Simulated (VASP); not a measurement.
# ZnSe (P1) in VASP: single point with PBEsol

Aim: the single point of ZnSe with PBEsol.

Program: VASP 6.6.1. These are calculated values, not measurements. Logs are shortened: lines on timing, memory, paths and dates and some standing lists are left out, and cuts for length are marked.

## 1. The cell of the first run

The typed cell holds 16 atoms: a = 8.015 Å, b = 8.015 Å, c = 8.015 Å, α = 60.00°, β = 60.00°, γ = 60.00°.

## 2. Single point, PBEsol

The input, INCAR:

```
PREC = Accurate
ENCUT = 520
EDIFF = 1E-7
ISMEAR = -1
SIGMA = 0.02
LREAL = Auto
LASPH = True
NELM = 60
ALGO = Normal
ISIF = 2
LWAVE = False
LCHARG = True
GGA = PS
LELF = True
LVHAR = True
NBANDS = 86
```

The input, KPOINTS:

```
Automatic mesh
0
Gamma
  2 2 2
  0.5 0.5 0.5
```

The input, POSCAR:

```
ZnSe
1.0
   -5.6676000000     -5.6676000000      0.0000000000
    0.0000000000     -5.6676000000      5.6676000000
   -5.6676000000      0.0000000000      5.6676000000
Zn Se
8 8
Direct
    0.5019052156     -0.0112963159      0.0105603783
    0.0019322112      0.0160355353     -0.0148671395
    0.5054331639      0.4926305667     -0.0090812690
   -0.0035757640      0.5053486485      0.0046040652
    0.4957987508     -0.0008626226      0.5131145458
   -0.0142327440     -0.0076491813      0.4971565566
    0.5078232409      0.5140588609      0.4986288729
   -0.0067082186      0.4960945550      0.4931395123
    0.3702082010      0.3805277366      0.3772552756
    0.8930403522      0.3563720975      0.3752158762
    0.3813629226      0.8715623015      0.3812312972
    0.8621042417      0.8841105583      0.3760168325
    0.3642431541      0.3779863611      0.8702208166
    0.8660407403      0.3826061296      0.8841531689
    0.3798134131      0.8762339438      0.8776904686
    0.8613988284      0.8722344555      0.8865733291
```

Potentials or basis: VASP PAW PBE potentials, release 64 (Zn, Se).

On the command line:

```sh
$ cat potpaw_PBE.64/Zn/POTCAR potpaw_PBE.64/Se/POTCAR > POTCAR
$ mpirun -np 1 vasp_std > vasp.out
```

OUTCAR:

```text
PREC = Accurate
   ENCUT = 520
   EDIFF = 1E-7
   ISMEAR = -1
   LREAL = Auto
   LASPH = True
   NELM = 60
   ISIF = 2
   GGA = PS

 ion  position               nearest neighbor table
   1  0.502  0.989  0.011-  16 2.35  15 2.41  11 2.43  13 2.55
   2  0.002  0.016  0.985-  14 2.40  15 2.48  16 2.51  12 2.56
   3  0.505  0.493  0.991-  14 2.37  13 2.47  15 2.51   9 2.53
   4  0.996  0.505  0.005-  16 2.40  13 2.41  10 2.43  14 2.45
   5  0.496  0.999  0.513-  15 2.39  12 2.40  11 2.45   9 2.50
   6  0.986  0.992  0.497-  12 2.31  10 2.39  16 2.55  11 2.60
[... 8 lines left out ...]
  15  0.380  0.876  0.878-   5 2.39   1 2.41   2 2.48   3 2.51
  16  0.861  0.872  0.887-   1 2.35   4 2.40   2 2.51   6 2.55

  LATTYP: Found a face centered cubic cell.
 ALAT       =    11.3352000000

  Lattice vectors:

 A1 = (  -5.6676000000,  -5.6676000000,   0.0000000000)
 A2 = (   0.0000000000,  -5.6676000000,   5.6676000000)
 A3 = (  -5.6676000000,   0.0000000000,   5.6676000000)

Analysis of symmetry for initial positions (statically):
=====================================================================
 Subroutine PRICEL returns:
 Original cell was already a primitive cell.

 Routine SETGRP: Setting up the symmetry group for a
 face centered cubic supercell.

 Subroutine GETGRP returns: Found  1 space group operations
 (whereof  1 operations were pure point group operations)
 out of a pool of 48 trial point group operations.

The static configuration has the point symmetry C_1 .

Analysis of symmetry for dynamics (positions and initial velocities):
=====================================================================
 Subroutine PRICEL returns:
 Original cell was already a primitive cell.

 Routine SETGRP: Setting up the symmetry group for a
 face centered cubic supercell.

 Subroutine GETGRP returns: Found  1 space group operations
 (whereof  1 operations were pure point group operations)
 out of a pool of 48 trial point group operations.

The dynamic configuration has the point symmetry C_1 .

 Subroutine INISYM returns: Found  1 space group operations
 (whereof  1 operations are pure point group operations),
 and found     1 'primitive' translations

----------------------------------------------------------------------------------------

                                     Primitive cell

  volume of cell :     364.1058

  direct lattice vectors                    reciprocal lattice vectors
    -5.667600000 -5.667600000  0.000000000    -0.088220764 -0.088220764 -0.088220764
     0.000000000 -5.667600000  5.667600000     0.088220764 -0.088220764  0.088220764
    -5.667600000  0.000000000  5.667600000    -0.088220764  0.088220764  0.088220764

  length of vectors
     8.015196786  8.015196786  8.015196786     0.152802845  0.152802845  0.152802845

  position of ions in fractional coordinates (direct lattice)
     0.501905216  0.988703684  0.010560378
     0.001932211  0.016035535  0.985132861
     0.505433164  0.492630567  0.990918731
     0.996424236  0.505348649  0.004604065
     0.495798751  0.999137377  0.513114546
     0.985767256  0.992350819  0.497156557
[... 8 lines left out ...]
     0.379813413  0.876233944  0.877690469
     0.861398828  0.872234455  0.886573329

  ion indices of the primitive-cell ions
   primitive index   ion index
                 1           1
                 2           2
                 3           3
                 4           4
                 5           5
                 6           6
[... 8 lines left out ...]
                15          15
                16          16

----------------------------------------------------------------------------------------

 KPOINTS: Automatic mesh

Automatic generation of k-mesh.
 Grid dimensions read from file:
 generate k-points for:    2    2    2

 Generating k-lattice:

  Cartesian coordinates                     Fractional coordinates (reciprocal lattice)
    -0.044110382 -0.044110382 -0.044110382     0.500000000  0.000000000  0.000000000
     0.044110382 -0.044110382  0.044110382     0.000000000  0.500000000  0.000000000
    -0.044110382  0.044110382  0.044110382     0.000000000  0.000000000  0.500000000

  Length of vectors
     0.076401422  0.076401422  0.076401422

  Shift w.r.t. Gamma in fractional coordinates (k-lattice)
     0.500000000  0.500000000  0.500000000

 Subroutine IBZKPT returns following result:
 ===========================================

 Found     16 irreducible k-points:

 Following reciprocal coordinates:
            Coordinates               Weight
  0.250000  0.250000  0.250000      2.000000
  0.250000  0.000000  0.000000      2.000000
  0.000000  0.000000 -0.250000      2.000000
  0.000000  0.250000  0.000000      2.000000
 -0.250000  0.250000  0.250000      2.000000
  0.250000 -0.250000  0.250000      2.000000
[... 8 lines left out ...]
  0.000000  0.250000  0.500000      2.000000
  0.500000  0.250000  0.000000      2.000000
   k-points           NKPTS =     16   k-points in BZ     NKDIM =     16   number of bands    NBANDS=     86
   number of dos      NEDOS =    301   number of ions     NIONS =     16
   total plane-waves  NPLWV = 216000
   dimension x,y,z NGX =    60 NGY =   60 NGZ =   60
   dimension x,y,z NGXF=   120 NGYF=  120 NGZF=  120
   ions per type =               8   8
   NGX,Y,Z   is equivalent  to a cutoff of  12.44, 12.44, 12.44 a.u.
   NGXF,Y,Z  is equivalent  to a cutoff of  24.89, 24.89, 24.89 a.u.
 SYSTEM =  unknown system
   PREC   = accura    normal or accurate (medium, high low for compatibility)
   ISTART =      0    job   : 0-new  1-cont  2-samecut
   ICHARG =      2    charge: 1-file 2-atom 10-const
   ISPIN  =      1    spin polarized calculation?
   LNONCOLLINEAR =      F non collinear calculations
   LSORBIT =      F    spin-orbit coupling
   LASPH  =      T    aspherical Exc in radial PAW
   ENCUT  =  520.0 eV  38.22 Ry    6.18 a.u.  14.90 14.90 14.90*2*pi/ulx,y,z
   NELM   =     60;   NELMIN=  2; NELMDL= -5     # of ELM steps
   EDIFF  = 0.1E-06   stopping-criterion for ELM
   LREAL  =      T    real-space projection
   EDIFFG = 0.1E-05   stopping-criterion for IOM
   NSW    =      0    number of steps for IOM
   IBRION =     -1    ionic relax: 0-MD 1-quasi-New 2-CG
   NFREE  =      0    steps in history (QN), initial steepest desc. (CG)
   ISIF   =      2    stress and relaxation
   ISYM   =      2    0-nonsym 1-usesym 2-fastsym
   POTIM  = 0.5000    time-step for ionic-motion
   TEBEG  =    0.0;   TEEND  =   0.0 temperature during run
   PSTRESS=    0.0 pullay stress
   NELECT =     144.0000    total number of electrons
   NUPDOWN=      -1.0000    fix difference up-down
   EMIN   =  10.00;   EMAX   =-10.00  energy-range for DOS
   EFERMI =   0.00;   METHOD = LEGACY
   ISMEAR =    -1;   SIGMA  =   0.02  broadening in eV -4-tet -1-fermi 0-gaus
   EFERMI_NEDOS =   21; number of points for ismear=-14 and -15
   IALGO  =     38    algorithm
   IMIX   =      4    mixing-type and parameters
     AMIX     =   0.40;   BMIX     =  1.00
     AMIX_MAG =   1.60;   BMIX_MAG =  1.00
  volume/ion in A,a.u.               =      22.76       153.57
  Fermi-wavevector in a.u.,A,eV,Ry     =   1.201673  2.270834 19.647073  1.444019
  Thomas-Fermi vector in A             =   2.337476
   LORBIT       =      0    0 simple, 1 ext, 2 COOP (PROOUT), +10 PAW based schemes
   GGA     = PS    functional components
   LHFCALC =     F    Hartree Fock is set to
   AEXX    =    0.0000 exact exchange contribution
   IVDW    =     0    specifies the selected vdW correction
   LEPSILON=     F    determine dielectric tensor
   LRPA    =     F    only Hartree local field effects (RPA)
 non-spin polarized calculation
  energy-cutoff  :      520.00
  volume of cell :      364.11
 maximum number of plane-waves:      9818
   NGX = 29   NGY = 29   NGZ = 29

 number of electron     144.0000001 magnetization

 Free energy of the ion-electron system (eV)
  ---------------------------------------------------
  ext. energy  EPLUGINS =         0.00000000
  ---------------------------------------------------
  free energy    TOTEN  =       -53.68636126 eV

  energy without entropy =      -53.68636126  energy(sigma->0) =      -53.68636126

 E-fermi :   1.8848     XC(G=0):  -9.5267

 val. band max:        1.3890153084   @ k =   0.2500   0.2500   0.2500
 cond. band min:       3.6359094494   @ k =   0.0000   0.0000  -0.2500
 fundamental gap:      2.2468941410
 Fermi energy:         1.8847603321

 k-point     1 :       0.2500    0.2500    0.2500
  band No.  band energies     occupation
      1     -11.7467      2.00000
      2     -11.2138      2.00000
      3     -11.0887      2.00000
      4     -11.0223      2.00000
      5     -10.9492      2.00000
      6     -10.8699      2.00000
[... 76 lines left out ...]
     83       5.6343      0.00000
     84       7.0962      0.00000

 k-point     2 :       0.2500    0.0000    0.0000
  band No.  band energies     occupation
      1     -11.7493      2.00000
      2     -11.2131      2.00000
      3     -11.0820      2.00000
      4     -11.0083      2.00000
      5     -10.9684      2.00000
      6     -10.8690      2.00000
[... 1207 lines left out ...]
     83       6.7993      0.00000
     84       6.8933      0.00000

 k-point    16 :       0.5000    0.2500    0.0000
  band No.  band energies     occupation
      1     -11.5360      2.00000
      2     -11.3020      2.00000
      3     -11.1337      2.00000
      4     -11.0800      2.00000
      5     -10.9840      2.00000
      6     -10.8751      2.00000
[... 76 lines left out ...]
     83       6.7845      0.00000
     84       6.8966      0.00000
 [bands above 84 left out]

------------------------ aborting loop because EDIFF is reached ----------------------------------------

  FORCE on cell =-STRESS in cart. coord.  units (eV):
  Direction    XX          YY          ZZ          XY          YZ          ZX
  --------------------------------------------------------------------------------------
  -------------------------------------------------------------------------------------
  Total       -1.0280209     -0.7148104     -0.8978691      1.0429453     -0.8234887      0.2208052
  in kB       -4.5236081     -3.1453856     -3.9509001      4.5892798     -3.6236034      0.9716106
  external PRESSURE =      -3.8732979 kB  Pullay stress =       0.0000000 kB

 VOLUME and BASIS-vectors are now :
 -----------------------------------------------------------------------------
  energy-cutoff  :      520.00
  volume of cell :      364.11
      direct lattice vectors                 reciprocal lattice vectors
    -5.667600000 -5.667600000  0.000000000    -0.088220764 -0.088220764 -0.088220764
     0.000000000 -5.667600000  5.667600000     0.088220764 -0.088220764  0.088220764
    -5.667600000  0.000000000  5.667600000    -0.088220764  0.088220764  0.088220764

 POSITION                                       TOTAL-FORCE (eV/Angst)
 -----------------------------------------------------------------------------------
     -2.90445     -8.44817      5.66343         0.396736     -0.062661      0.515602
     -5.59429     -0.10183      5.67422        -0.251279      0.394114     -0.074667
     -8.48072     -5.65663      8.40816         0.178439      0.505910      0.564411
     -5.67343     -8.51145      2.89021         0.014363      0.073570     -0.062230
     -5.71812     -8.47270      8.57084         0.489305     -0.284740      0.192203
     -8.40462    -11.21118      8.44193        -1.052267     -0.247604      0.222531
[... 8 lines left out ...]
     -7.12703     -7.11877      9.94054         0.128331      0.681873      0.039891
     -9.90681     -9.82554      9.96822        -0.180126     -1.003724     -0.278656
 -----------------------------------------------------------------------------------
    total drift:                                0.000217      0.003530     -0.004681

  FREE ENERGIE OF THE ION-ELECTRON SYSTEM (eV)
  ---------------------------------------------------
  free  energy   TOTEN  =       -53.6863612637 eV

  energy  without entropy=      -53.6863612637  energy(sigma->0) =      -53.68636126
```

It took 13 min on 1 thread of Intel Xeon 6975P-C (Granite Rapids), shared host; peak memory 0.65 GiB.

What came out:

```yaml
Free_energy: -53.6864 eV
Pressure: -0.4 GPa
Largest_force: 1.131 eV/Å
Band_gap_on_the_k_mesh: 2.25 eV (least direct gap 2.26 eV)
```

Forces in eV/Å, atoms in the order of the input:
```
Zn   0.397 -0.063  0.516
Zn  -0.251  0.394 -0.075
Zn   0.178  0.506  0.564
Zn   0.014  0.074 -0.062
Zn   0.489 -0.285  0.192
Zn  -1.052 -0.248  0.223
Zn  -0.125  0.544 -0.735
Zn  -0.560 -0.523  0.585
Se  -0.060 -0.189 -0.072
Se   0.697  0.339  0.403
Se   0.614  0.094  0.568
Se   0.131  0.254 -1.094
Se  -0.627 -0.152 -0.162
Se   0.206 -0.424 -0.611
Se   0.128  0.682  0.040
Se  -0.180 -1.004 -0.279
```

Stress tensor (GPa, compression positive):
```
-0.45  0.46  0.10
 0.46 -0.31 -0.36
 0.10 -0.36 -0.40
```

Levels at points of the mesh, in eV from the valence-band top:
```
           k point  band 70  band 71  band 72  band 73  band 74  band 75
(0.25, 0.25, 0.25)    -0.61    -0.06     0.00     2.26     2.65     3.15
```

Caveat: the atoms stand as in a frame of molecular dynamics; the PAW data sets were made with another functional, which shifts forces and pressure a little; a shifted mesh leaves out Γ, where band edges can lie.
